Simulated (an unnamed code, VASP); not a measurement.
# MgSe in VASP and in the unnamed code

```
Mg Se
1.0
     4.22147    0.00000    0.00000
    -2.11073    3.65590    0.00000
     0.00000    0.00000    6.74855
Mg Se
2 2
Direct
  0.66667 0.33333 0.49831
  0.33333 0.66667 0.99831
  0.66667 0.33333 0.87669
  0.33333 0.66667 0.37669
```

Change from the starting cell: zz strain of -1 %, crystal datasets.

Alike in both runs: task electric field gradients; functional PBE; k mesh 7 × 7 × 4; occupations fermi-dirac, width 0.01 eV; no spin polarisation.

```csv
,VASP,unnamed code
version,VASP 6.6.1,unnamed code
potentials or method,"VASP PAW PBE potentials, release 64 (Mg, Se), cutoff 520 eV","all-electron PAW with datasets made for the crystal, scalar-relativistic"
```

VASP gave:

* gap on the k mesh at the Fermi level (eV): 2.69
* pressure (GPa): 1.6
* traceless stress, the component that is largest in VASP (GPa): 0.58
* rms of the force components (eV/Å): 0.050
* size of Vzz on the site where it differs most (V/Å²): 0.3

**Question.** Estimate the unnamed code's values.

**Answer.** gap on the k mesh at the Fermi level (eV): 2.69; pressure (GPa): 1.6; traceless stress, the component that is largest in VASP (GPa): 0.57; rms of the force components (eV/Å): 0.050; size of Vzz on the site where it differs most (V/Å²): 0.2.

Atom by atom the forces differ by 0.000 eV/Å (rms over components). The unnamed code ran all-electron here, and VASP with PAW potentials.

Time and hardware:

- unnamed code: 10 s of wall time on 1 thread of an Arm Neoverse V1, started by `dft run input.yaml --threads 1 --pin off --max-ram 6144MiB --backend cpu --events-out ev --progress --plain --runs-dir out`.

Each time is that of a single run on a host shared with other jobs, which can slow it. A time includes anything else that the run computed. The unnamed code was a development build. These times show the scale of the cost.
